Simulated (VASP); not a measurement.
Fe2O3, 10 atoms in the cell. The structure is trigonal, space group R-3c (No. 167). The conventional cell has a = 4.773 Å, b = 4.773 Å, c = 13.304 Å, α = 90.00°, β = 90.00°, γ = 120.00°. Fe (site symmetry 3) has 6 O at 1.89 to 1.96 Å and 1 Fe at 2.54 Å within 2.6 Å. O (site symmetry 2) has 4 Fe at 1.89 to 1.96 Å and 12 O at 2.59 to 2.84 Å within 2.9 Å. 

* Program: VASP 6.6.1
* Task: single point
* Functional: PBE
* Potentials or basis: VASP PAW PBE potentials, release 64 (Fe, O)
* Cutoff: 600 eV
* k mesh: 6 × 6 × 6
* Occupations: gaussian, width 0.05 eV
* Spin: no spin polarisation
* Dipole correction: no
* Further INCAR settings: ALGO = Normal; EDIFF = 1e-06; NBANDS = 45

Potentials or basis: VASP PAW PBE potentials, release 64 (Fe, O).

Command:

```console
$ cat potpaw_PBE.64/Fe/POTCAR potpaw_PBE.64/O/POTCAR > POTCAR
$ mpirun -np 1 vasp_std > vasp.out
```

Hardware: 1 thread of Intel(R) Xeon(R) Processor (Emerald Rapids), with other jobs on the host.

How long does it take, and how much memory?

Run time: 3.6 min on 1 thread of Intel(R) Xeon(R) Processor (Emerald Rapids), on a shared host, peak memory 0.31 GiB. Counts: scf iterations 16, k points 32.
